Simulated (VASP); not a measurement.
# Pd (Fm-3m) in VASP: relaxation of cell and atoms with PBEsol

Aim: the relaxation of cell and atoms of Pd with PBEsol.

All numbers are computed with VASP 6.6.1; they aren't measurements. Logs are shortened: lines on timing, memory, paths and dates and some standing lists are left out, and cuts for length are marked.

## Step 1: The cell of the first run

Symmetry: Fm-3m, No. 225, cubic system. Conventional cell: a = 3.893 Å, b = 3.893 Å, c = 3.893 Å, α = 90.00°, β = 90.00°, γ = 90.00°. Within 3.6 Å of Pd (site symmetry m-3m) lie 12 Pd at 2.75 Å.

## Step 2: Relaxation of cell and atoms, PBEsol

Contents of INCAR:

```
SYSTEM = Pd
ALGO = Normal
EDIFF = 1E-7
EDIFFG = -0.002
ENCUT = 500
GGA = PS
GGA_COMPAT = .FALSE.
IBRION = 2
ISIF = 3
ISMEAR = -1
LASPH = .TRUE.
LCHARG = .FALSE.
LREAL = .FALSE.
LWAVE = .FALSE.
NELM = 120
NELMIN = 4
NSW = 100
PREC = Accurate
SIGMA = 0.1
```

Contents of KPOINTS:

```
k-points
0
G
  14 14 14
  0 0 0
```

Contents of POSCAR:

```
Pd
1.0
    1.9465000000      1.9465000000      0.0000000000
   -1.9465000000      1.9465000000      0.0000000000
    0.0000000000      1.9465000000      1.9465000000
Pd
1
Direct
    0.0000000000      0.0000000000      0.0000000000
```

Potentials or basis: VASP PAW PBE potentials, release 64 (Pd).

The run is started by

```console
$ cat potpaw_PBE.64/Pd/POTCAR > POTCAR
$ mpirun -np 1 vasp_std > vasp.out
```

OUTCAR:

```text
SYSTEM = Pd
   EDIFF = 1E-7
   EDIFFG = -0.002
   ENCUT = 500
   GGA = PS
   IBRION = 2
   ISIF = 3
   ISMEAR = -1
   LASPH = .TRUE.
   LREAL = .FALSE.
   NELM = 120
   NELMIN = 4
   NSW = 100
   PREC = Accurate

 ion  position               nearest neighbor table
   1  0.000  0.000  0.000-

  LATTYP: Found a face centered cubic cell.
 ALAT       =     3.8930000000

  Lattice vectors:

 A1 = (   0.0000000000,   1.9465000000,   1.9465000000)
 A2 = (   1.9465000000,   0.0000000000,   1.9465000000)
 A3 = (   1.9465000000,   1.9465000000,   0.0000000000)

Analysis of symmetry for initial positions (statically):
=====================================================================
 Subroutine PRICEL returns:
 Original cell was already a primitive cell.

 Routine SETGRP: Setting up the symmetry group for a
 face centered cubic supercell.

 Subroutine GETGRP returns: Found 48 space group operations
 (whereof 48 operations were pure point group operations)
 out of a pool of 48 trial point group operations.

The static configuration has the point symmetry O_h .

Analysis of symmetry for dynamics (positions and initial velocities):
=====================================================================
 Subroutine PRICEL returns:
 Original cell was already a primitive cell.

 Routine SETGRP: Setting up the symmetry group for a
 face centered cubic supercell.

 Subroutine GETGRP returns: Found 48 space group operations
 (whereof 48 operations were pure point group operations)
 out of a pool of 48 trial point group operations.

The dynamic configuration has the point symmetry O_h .

 Subroutine INISYM returns: Found 48 space group operations
 (whereof 48 operations are pure point group operations),
 and found     1 'primitive' translations

----------------------------------------------------------------------------------------

                                     Primitive cell

  volume of cell :      14.7500

  direct lattice vectors                    reciprocal lattice vectors
     1.946500000  1.946500000  0.000000000     0.256871307  0.256871307 -0.256871307
    -1.946500000  1.946500000  0.000000000    -0.256871307  0.256871307 -0.256871307
     0.000000000  1.946500000  1.946500000     0.000000000  0.000000000  0.513742615

  length of vectors
     2.752766699  2.752766699  2.752766699     0.444914156  0.444914156  0.513742615

  position of ions in fractional coordinates (direct lattice)
     0.000000000  0.000000000  0.000000000

  ion indices of the primitive-cell ions
   primitive index   ion index
                 1           1

----------------------------------------------------------------------------------------

 KPOINTS: k-points

Automatic generation of k-mesh.
 Grid dimensions read from file:
 generate k-points for:   14   14   14

 Generating k-lattice:

  Cartesian coordinates                     Fractional coordinates (reciprocal lattice)
     0.018347951  0.018347951 -0.018347951     0.071428571  0.000000000  0.000000000
    -0.018347951  0.018347951 -0.018347951     0.000000000  0.071428571  0.000000000
     0.000000000  0.000000000  0.036695901     0.000000000  0.000000000  0.071428571

  Length of vectors
     0.031779583  0.031779583  0.036695901

  Shift w.r.t. Gamma in fractional coordinates (k-lattice)
     0.000000000  0.000000000  0.000000000

 Subroutine IBZKPT returns following result:
 ===========================================

 Found    104 irreducible k-points:

 Following reciprocal coordinates:
            Coordinates               Weight
  0.000000  0.000000  0.000000      1.000000
  0.071429  0.000000  0.000000      8.000000
  0.142857  0.000000  0.000000      8.000000
  0.214286  0.000000  0.000000      8.000000
  0.285714  0.000000  0.000000      8.000000
  0.357143  0.000000  0.000000      8.000000
[... 16 lines left out ...]
  0.214286  0.142857  0.000000     24.000000
  0.285714  0.142857  0.000000     24.000000
 [... further k-points ...]
   k-points           NKPTS =    104   k-points in BZ     NKDIM =    104   number of bands    NBANDS=      9
   number of dos      NEDOS =    301   number of ions     NIONS =      1
   total plane-waves  NPLWV =   8000
   dimension x,y,z NGX =    20 NGY =   20 NGZ =   20
   dimension x,y,z NGXF=    40 NGYF=   40 NGZF=   40
   ions per type =               1
   NGX,Y,Z   is equivalent  to a cutoff of  12.08, 12.08, 12.08 a.u.
   NGXF,Y,Z  is equivalent  to a cutoff of  24.16, 24.16, 24.16 a.u.
 SYSTEM =  Pd
   PREC   = accura    normal or accurate (medium, high low for compatibility)
   ISTART =      0    job   : 0-new  1-cont  2-samecut
   ICHARG =      2    charge: 1-file 2-atom 10-const
   ISPIN  =      1    spin polarized calculation?
   LNONCOLLINEAR =      F non collinear calculations
   LSORBIT =      F    spin-orbit coupling
   LASPH  =      T    aspherical Exc in radial PAW
   ENCUT  =  500.0 eV  36.75 Ry    6.06 a.u.   5.02  5.02  5.02*2*pi/ulx,y,z
   NELM   =    120;   NELMIN=  4; NELMDL= -5     # of ELM steps
   EDIFF  = 0.1E-06   stopping-criterion for ELM
   LREAL  =      F    real-space projection
   EDIFFG = -.2E-02   stopping-criterion for IOM
   NSW    =    100    number of steps for IOM
   IBRION =      2    ionic relax: 0-MD 1-quasi-New 2-CG
   NFREE  =      1    steps in history (QN), initial steepest desc. (CG)
   ISIF   =      3    stress and relaxation
   ISYM   =      2    0-nonsym 1-usesym 2-fastsym
   POTIM  = 0.5000    time-step for ionic-motion
   TEBEG  =    0.0;   TEEND  =   0.0 temperature during run
   PSTRESS=    0.0 pullay stress
   NELECT =      10.0000    total number of electrons
   NUPDOWN=      -1.0000    fix difference up-down
   EMIN   =  10.00;   EMAX   =-10.00  energy-range for DOS
   EFERMI =   0.00;   METHOD = LEGACY
   ISMEAR =    -1;   SIGMA  =   0.10  broadening in eV -4-tet -1-fermi 0-gaus
   EFERMI_NEDOS =   21; number of points for ismear=-14 and -15
   IALGO  =     38    algorithm
   IMIX   =      4    mixing-type and parameters
     AMIX     =   0.40;   BMIX     =  1.00
     AMIX_MAG =   1.60;   BMIX_MAG =  1.00
  volume/ion in A,a.u.               =      14.75        99.54
  Fermi-wavevector in a.u.,A,eV,Ry     =   1.438171  2.717748 28.141404  2.068335
  Thomas-Fermi vector in A             =   2.557167
   LORBIT       =      0    0 simple, 1 ext, 2 COOP (PROOUT), +10 PAW based schemes
   GGA     = PS    functional components
   LHFCALC =     F    Hartree Fock is set to
   AEXX    =    0.0000 exact exchange contribution
   IVDW    =     0    specifies the selected vdW correction
   LEPSILON=     F    determine dielectric tensor
   LRPA    =     F    only Hartree local field effects (RPA)
 conjugate gradient relaxation of ions
 non-spin polarized calculation
  energy-cutoff  :      500.00
  volume of cell :       14.75
 maximum number of plane-waves:       388
   NGX =  9   NGY =  9   NGZ =  9

--------------------------------------- Ionic step        1  -------------------------------------------

 number of electron      10.0000000 magnetization

 number of electron       9.9999999 magnetization

 Free energy of the ion-electron system (eV)
  ---------------------------------------------------
  ext. energy  EPLUGINS =         0.00000000
  ---------------------------------------------------
  free energy    TOTEN  =        -5.98895700 eV

  energy without entropy =       -5.91894311  energy(sigma->0) =       -5.95395005

------------------------ aborting loop because EDIFF is reached ----------------------------------------

  FORCE on cell =-STRESS in cart. coord.  units (eV):
  Direction    XX          YY          ZZ          XY          YZ          ZX
  --------------------------------------------------------------------------------------
  -------------------------------------------------------------------------------------
  Total       -0.2244939     -0.2244939     -0.2244939      0.0000000      0.0000000     -0.0000000
  in kB      -24.3849566    -24.3849566    -24.3849566      0.0000000      0.0000000     -0.0000000
  external PRESSURE =     -24.3849566 kB  Pullay stress =       0.0000000 kB
[... 20 lines left out ...]
  energy  without entropy=       -5.9189431075  energy(sigma->0) =       -5.95395005

--------------------------------------- Ionic step        2  -------------------------------------------

 number of electron      10.0000004 magnetization

 E-fermi :  10.2003     XC(G=0): -13.5855

 val. band max:       10.1989822445   @ k =  -0.4286   0.3571   0.0000
 cond. band min:      10.2039697153   @ k =  -0.4286   0.2857   0.0000
 fundamental gap:      0.0049874709
 Fermi energy:        10.2003301057

 k-point     1 :       0.0000    0.0000    0.0000
  band No.  band energies     occupation
      1       2.6855      2.00000
      2       7.1730      2.00000
      3       7.1730      2.00000
      4       7.1730      2.00000
      5       8.8919      2.00000
      6       8.8919      2.00000
      7      27.3219      0.00000
      8      32.2778      0.00000
      9      32.2778      0.00000
[... 308 lines left out ...]
  energy  without entropy=       -5.9184183684  energy(sigma->0) =       -5.95252951

--------------------------------------- Ionic step        3  -------------------------------------------

 number of electron      10.0000002 magnetization

 Free energy of the ion-electron system (eV)
  ---------------------------------------------------
  ext. energy  EPLUGINS =         0.00000000
  ---------------------------------------------------
  free energy    TOTEN  =        -5.99038836 eV

  energy without entropy =       -5.92105407  energy(sigma->0) =       -5.95572121

 E-fermi :   9.8529     XC(G=0): -13.4596

 val. band max:        9.8522606609   @ k =  -0.4286   0.2857   0.0000
 cond. band min:       9.8736276886   @ k =   0.5000   0.3571   0.0714
 fundamental gap:      0.0213670277
 Fermi energy:         9.8529462239

 k-point     1 :       0.0000    0.0000    0.0000
  band No.  band energies     occupation
      1       2.4962      2.00000
      2       6.9201      2.00000
      3       6.9201      2.00000
      4       6.9201      2.00000
      5       8.5836      1.99999
      6       8.5836      1.99999
      7      26.9685      0.00000
      8      31.8082      0.00000
      9      31.8082      0.00000
[... 304 lines left out ...]
  FREE ENERGIE OF THE ION-ELECTRON SYSTEM (eV)
  ---------------------------------------------------
  free  energy   TOTEN  =        -5.9903883603 eV

  energy  without entropy=       -5.9210540686  energy(sigma->0) =       -5.95572121

 reached required accuracy - stopping structural energy minimisation
```

Wall time 22 s (1 thread of Intel Xeon 8481C, shared host); peak memory 0.14 GiB.

Results:

| Item | Value |
| --- | --- |
| Free energy | -5.9904 eV |
| Relaxed volume | 14.57 Å³/atom |
| Relaxed cell | a = 2.741 Å, b = 2.741 Å, c = 2.741 Å, α = 60.00°, β = 60.00°, γ = 90.00° |
| Space group after relaxing (to 0.1 Å) | Fm-3m (No. 225) |
| Energy gained by relaxing | 1.4 meV/atom |
| Ionic steps | 3 |
| Pressure after relaxing | 0.0 GPa |
| Band gap on the k mesh | zero (bands 5 and 6 overlap by 1.63 eV) |

The path:
```
step  energy change (eV)  largest force (eV/Å)  pressure (GPa)  volume (Å³)
   1              0.0000                0.0000           -2.44        14.75
   2              0.0023                0.0000            4.26        14.28
   3             -0.0014                0.0000            0.00        14.57
```

Final structure:
```
CELL_PARAMETERS angstrom
1.93836 1.93836 0.00000
-1.93836 1.93836 0.00000
0.00000 1.93836 1.93836
ATOMIC_POSITIONS crystal
Pd 0.00000 0.00000 0.00000
```

Caveat: the PAW data sets were made with another functional, which shifts forces and pressure a little.

The gap in the log of VASP goes by the Fermi energy; the results here count the filled bands.